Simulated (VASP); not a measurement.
Wanted: the native input for a VASP 6.6.1 run.

* Task: single point
* Functional: PBE
* Potentials or basis: VASP PAW PBE potentials, release 64 (Ho_3, N), 4f in core
* Cutoff: 600 eV
* k mesh: 3 × 3 × 3
* Occupations: gaussian, width 0.2 eV
* Spin: no spin polarisation
* Dipole correction: no
* Further INCAR settings: ALGO = Normal; EDIFF = 1e-06; NBANDS = 42

The structure of Ho3N lies in POSCAR:

```
Ho3N
1.0
    5.6644112598      0.0000000000      0.0000000000
    0.0000000000      5.6644112598      0.0000000000
    0.0000000000      0.0000000000      5.6644112598
Ho N
6 2
Direct
    0.5000000000      0.2500000000      0.0000000000
    0.5000000000      0.7500000000      0.0000000000
    0.2500000000      0.0000000000      0.5000000000
    0.7500000000      0.0000000000      0.5000000000
    0.0000000000      0.5000000000      0.2500000000
    0.0000000000      0.5000000000      0.7500000000
    0.5000000000      0.5000000000      0.5000000000
    0.0000000000      0.0000000000      0.0000000000
```

The cell was generated, and may not be a known phase.

The input as run:

INCAR

```
SYSTEM = Ho3N
ALGO = Normal ; EDIFF = 1E-6
ENCUT = 600 ; GGA = PE
GGA_COMPAT = .False. ; ISIF = 2
ISMEAR = 0 ; LASPH = .True.
LCHARG = .False. ; LMAXMIX = 6
LREAL = .False. ; LWAVE = .False.
NBANDS = 42 ; NELM = 200
PREC = Accurate ; SIGMA = 0.2
```

KPOINTS

```
k-points
0
Gamma
  3 3 3
  0 0 0
```

Potentials or basis: VASP PAW PBE potentials, release 64 (Ho_3, N), 4f in core.

Command:

```sh
$ cat potpaw_PBE.64/Ho_3/POTCAR potpaw_PBE.64/N/POTCAR > POTCAR
$ mpirun -np 1 vasp_std > vasp.out
```

It gave:

- Pressure: 0.4 GPa
- Band gap on the k mesh: 0.08 eV (least direct gap 0.10 eV)

Caveat: the smearing spreads over this small gap; semilocal functionals underestimate gaps, and a narrow one can read as zero; spin-orbit coupling is left out, which moves the levels of the heavy elements; an odd mesh through Γ misses points on the zone boundary, where band edges can lie; the 4f electrons are frozen in the core, so they carry no moment and show no levels.

It took 36 s on 1 thread of Intel(R) Xeon(R) 6975P-C (Granite Rapids), with other jobs on the host, peak memory 0.32 GiB.
